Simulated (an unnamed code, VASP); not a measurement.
# Ni3Ge in VASP and in the unnamed code

```
CELL_PARAMETERS angstrom
3.59957 0.00000 0.00000
0.00000 3.59957 0.00000
0.00000 0.00000 3.59957
ATOMIC_POSITIONS crystal
Ge 0.00000 0.00000 0.00000
Ni 0.50000 0.50000 0.00000
Ni 0.00000 0.50000 0.50000
Ni 0.50000 0.00000 0.50000
```

Alike in both runs: task single point; functional PBEsol; k mesh 8 × 8 × 8; occupations fermi-dirac, width 0.05 eV; collinear spin.

|  | VASP | unnamed code |
| --- | --- | --- |
| version | VASP 6.6.1 | unnamed code |
| potentials or method | VASP PAW PBE potentials, release 64 (Ge_d, Ni) | unnamed-code PAW |
| plane-wave cutoff (eV) | 520 | 420 |
| valence electrons in the cell | 44 | 68 |

VASP gave:

```
gap on the k mesh at the Fermi level (eV) : none
pressure (GPa)                            : -11.4
net moment per atom (μB)                  : 0.00
```

Q: What did the unnamed code give for the same quantities?

A: gap on the k mesh at the Fermi level (eV): none; pressure (GPa): -11.8; net moment per atom (μB): 0.00.

VASP's potentials were made for PBE, not for PBEsol. A gap of «none» marks a metal or a gap that the smearing closes. With one functional, cell and mesh, what is left measures potentials, basis and numerics. VASP's potentials hold 44 valence electrons a cell and the unnamed code's 68, so a difference there can come from the potentials and not from the codes.

Time and hardware:

- unnamed code: 9.3 s of wall time on 1 thread of an Intel Xeon at 2.3 GHz, started by `dft run input.yaml --threads 1 --pin off --max-ram 3584MiB --backend cpu --events-out ev --progress --plain --runs-dir out`.

Each run was timed once on a shared host, so it is rough. A time includes anything else that the run computed. The unnamed code was a development build.
